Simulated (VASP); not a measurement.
# Sb in VASP: further runs, part 2 of 2

VASP 6.6.1. The steps go on from the part before.

## Step 3: Single point, PBE+D3(BJ)

This run uses another cell than the first one.

Contents of INCAR:

```
PREC = Accurate
ENCUT = 400
EDIFF = 1E-6
ISMEAR = 0
SIGMA = 0.05
LREAL = False
LASPH = True
NELM = 120
ALGO = Normal
ISIF = 2
LWAVE = False
LCHARG = True
LDIPOL = True
IDIPOL = 3
DIPOL = 0.5 0.5 0.500
GGA = PE
IVDW = 12
LELF = True
LVHAR = True
LVACPOTAV = True
NBANDS = 18
GGA_COMPAT = False
NELMDL = -8
```

Contents of KPOINTS:

```
regular mesh
0
Gamma
  9 9 1
```

Contents of POSCAR:

```
Sb
1.0
    4.3084000000      0.0000000000      0.0000000000
   -2.1542000000      3.7311838500      0.0000000000
    0.0000000000      0.0000000000     30.5294650420
Sb
4
Direct
    0.3333333330      0.6666666670      0.4631295955
    0.0000000000      0.0000000000      0.4137762074
    1.0000000000      1.0000000000      0.5862237926
    0.6666666670      0.3333333330      0.5368704045
```

Potentials or basis: VASP PAW PBE potentials, release 64 (Sb).

The run is started by

```
> cat potpaw_PBE.64/Sb/POTCAR > POTCAR
> mpirun -np 1 vasp_std > vasp.out
```

OUTCAR:

```text
PREC = Accurate
   ENCUT = 400
   EDIFF = 1E-6
   ISMEAR = 0
   LREAL = False
   LASPH = True
   NELM = 120
   ISIF = 2
   GGA = PE
   IVDW = 12
   NELMDL = -8
 IVDW          = 12

 ion  position               nearest neighbor table
   1  0.333  0.667  0.463-   2 2.91   2 2.91   2 2.91   4 3.35   4 3.35   4 3.35
   2  0.000  0.000  0.414-   1 2.91   1 2.91   1 2.91
   3  0.000  0.000  0.586-   4 2.91   4 2.91   4 2.91
   4  0.667  0.333  0.537-   3 2.91   3 2.91   3 2.91   1 3.35   1 3.35   1 3.35

  LATTYP: Found a hexagonal cell.
 ALAT       =     4.3084000000
 C/A-ratio  =     7.0860331079

  Lattice vectors:

 A1 = (   4.3084000000,   0.0000000000,   0.0000000000)
 A2 = (  -2.1542000000,   3.7311838500,   0.0000000000)
 A3 = (   0.0000000000,   0.0000000000,  30.5294650420)

Analysis of symmetry for initial positions (statically):
=====================================================================
 Subroutine PRICEL returns:
 Original cell was already a primitive cell.

 Routine SETGRP: Setting up the symmetry group for a
 hexagonal supercell.

 Subroutine GETGRP returns: Found 12 space group operations
 (whereof 12 operations were pure point group operations)
 out of a pool of 24 trial point group operations.

The static configuration has the point symmetry D_3d.

Analysis of symmetry for dynamics (positions and initial velocities):
=====================================================================
 Subroutine PRICEL returns:
 Original cell was already a primitive cell.

 Routine SETGRP: Setting up the symmetry group for a
 hexagonal supercell.

 Subroutine GETGRP returns: Found 12 space group operations
 (whereof 12 operations were pure point group operations)
 out of a pool of 24 trial point group operations.

The dynamic configuration has the point symmetry D_3d.

 Subroutine INISYM returns: Found 12 space group operations
 (whereof 12 operations are pure point group operations),
 and found     1 'primitive' translations

----------------------------------------------------------------------------------------
[... 109 lines left out ...]
   GGA     = PE    functional components
   LHFCALC =     F    Hartree Fock is set to
   AEXX    =    0.0000 exact exchange contribution
   IVDW    =    12    specifies the selected vdW correction
   LEPSILON=     F    determine dielectric tensor
   LRPA    =     F    only Hartree local field effects (RPA)
 non-spin polarized calculation
 Gauss-broadening in eV      SIGMA  =   0.05
  energy-cutoff  :      400.00
  volume of cell :      490.77
 maximum number of plane-waves:      8950
   NGX = 15   NGY = 15   NGZ = 99

 number of electron      20.0000003 magnetization

 dipolmoment           0.000000      0.000000     -0.000000 electrons x Angstroem

 Free energy of the ion-electron system (eV)
  ---------------------------------------------------
  ext. energy  EPLUGINS =         0.00000000
  ---------------------------------------------------
  free energy    TOTEN  =       -16.25118280 eV

  energy without entropy =      -16.24981832  energy(sigma->0) =      -16.25050056

 E-fermi :  -1.4813     XC(G=0):  -2.8537

 val. band max:       -1.5171197461   @ k =   0.1111   0.0000   0.0000
 cond. band min:      -1.0660945308   @ k =   0.3333  -0.0000   0.0000
 fundamental gap:      0.4510252153
 Fermi energy:        -1.4812770580

 k-point     1 :       0.0000    0.0000    0.0000
  band No.  band energies     occupation
      1     -13.6682      2.00000
      2     -12.8520      2.00000
      3      -9.1653      2.00000
      4      -7.1725      2.00000
      5      -2.9435      2.00000
      6      -2.9435      2.00000
[... 229 lines left out ...]
      5      -5.9599      2.00000
      6      -5.9599      2.00000
[... 10 lines left out ...]
     17       4.1435      0.00000
     18       4.2804      0.00000

------------------------ aborting loop because EDIFF is reached ----------------------------------------

 Edisp (eV)   -1.30584

 E8    (eV) :    -0.6362

  FORCE on cell =-STRESS in cart. coord.  units (eV):
  Direction    XX          YY          ZZ          XY          YZ          ZX
  --------------------------------------------------------------------------------------
  -------------------------------------------------------------------------------------
  Total      -1.40809    -1.40809     0.66713     0.00000     0.00000     0.00000
  in kB      -4.59683    -4.59683     2.17792     0.00000     0.00000     0.00000
  external pressure =       -2.34 kB  Pullay stress =        0.00 kB

 VOLUME and BASIS-vectors are now :
 -----------------------------------------------------------------------------
  energy-cutoff  :      400.00
  volume of cell :      490.77
      direct lattice vectors                 reciprocal lattice vectors
     4.308400000  0.000000000  0.000000000     0.232104726  0.134005726  0.000000000
    -2.154200000  3.731183850  0.000000000     0.000000000  0.268011452  0.000000000
     0.000000000  0.000000000 30.529465042     0.000000000  0.000000000  0.032755241

 POSITION                                       TOTAL-FORCE (eV/Angst)
 -----------------------------------------------------------------------------------
     -0.00000      2.48746     14.13910         0.000000      0.000000      0.241963
      0.00000      0.00000     12.63237        -0.000000     -0.000000     -0.232227
      0.00000      0.00000     17.89710        -0.000000      0.000000      0.232227
      2.15420      1.24373     16.39037        -0.000000     -0.000000     -0.241963
 -----------------------------------------------------------------------------------
    total drift:                               -0.000000     -0.000000      0.000000

  FREE ENERGIE OF THE ION-ELECTRON SYSTEM (eV)
  ---------------------------------------------------
  free  energy   TOTEN  =       -17.5570248643 eV

  energy  without entropy=      -17.5556603843  energy(sigma->0) =      -17.55634262

 vacuum level on the upper side and lower side of the slab         2.826         2.826
```

OSZICAR:

```text
N       E                     dE             d eps       ncg     rms          rms(c)
DAV:   1     0.107537668104E+03    0.10754E+03   -0.46435E+03   432   0.588E+02
DAV:   2    -0.543835237871E+01   -0.11298E+03   -0.10847E+03   636   0.119E+02
DAV:   3    -0.160389690159E+02   -0.10601E+02   -0.10545E+02   632   0.422E+01
[... 15 lines left out ...]
DAV:  19    -0.162511726200E+02   -0.10738E-04   -0.47353E-07   434   0.160E-03    0.326E-04
DAV:  20    -0.162511786238E+02   -0.60038E-05   -0.10586E-07   468   0.822E-04    0.208E-04
DAV:  21    -0.162511809351E+02   -0.23113E-05   -0.10153E-07   454   0.614E-04    0.128E-04
DAV:  22    -0.162511824678E+02   -0.15326E-05   -0.22841E-08   408   0.375E-04    0.737E-05
DAV:  23    -0.162511828045E+02   -0.33668E-06   -0.31766E-09   366   0.175E-04
   1 F= -.17557025E+02 E0= -.17556343E+02  d E =-.136448E-02
```

Run time: 2.3 min. Hardware: 1 thread of Intel Xeon 8481C, shared host; peak memory 0.39 GiB.

Results:

```
Free energy                : -17.5570 eV
Largest force              : 0.242 eV/Å
Band gap on the k mesh     : zero (bands 10 and 11 overlap by 0.02 eV)
Dispersion energy per atom : -0.326 eV
```

Forces in eV/Å, atoms in the order of the input:
```
Sb   0.000  0.000  0.242
Sb   0.000  0.000 -0.232
Sb   0.000  0.000  0.232
Sb   0.000  0.000 -0.242
```

Caveat: spin-orbit coupling is left out, which moves the levels of the heavy elements.

The gap in the log of VASP goes by the Fermi energy; the results here count the filled bands.